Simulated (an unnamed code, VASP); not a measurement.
**TiC in VASP and in the unnamed code**

```xyz
2
Lattice="0.0000 2.1664 2.1664 2.1664 0.0000 2.1664 2.1664 2.1664 0.0000" Properties=species:S:1:pos:R:3 pbc="T T T"
Ti    0.0000    0.0000    0.0000
C     2.1664    2.1664    2.1664
```

Alike in both runs: task single point; functional HSE06; k mesh 10 × 10 × 10; occupations gaussian, width 0.1 eV; no spin polarisation.

|  | VASP | unnamed code |
| --- | --- | --- |
| version | VASP 6.6.1 | unnamed code |
| potentials or method | VASP PAW PBE potentials, release 64 (Ti_sv, C) | scalar-relativistic, plane waves, PAW |
| plane-wave cutoff (eV) | 520 | 420 |
| valence electrons in the cell | 16 | 16 |

```tsv
	VASP	unnamed code	unnamed code less VASP
gap on the k mesh at the Fermi level (eV)	none	none	-
pressure (GPa)	-5.1	-5.1	+0.05
```

A gap of «none» marks a metal or a gap that the smearing closes. The unnamed code's warnings: filled band counts differ across k points, stress exchange threshold loose, stress scf threshold loose.

How long it took:

- unnamed code: 13 min of wall time on 2 threads of an Intel Xeon at 2.5 GHz (Skylake/Cascade Lake), started by `dft run input.yaml --threads 2 --pin off --max-ram 5120MiB --backend cpu --events-out ev --progress --plain --runs-dir out`.

Each time is that of a single run on a shared host, so it is rough. A time includes anything else that the run computed. The unnamed code was a development build. These times show the scale of the cost.
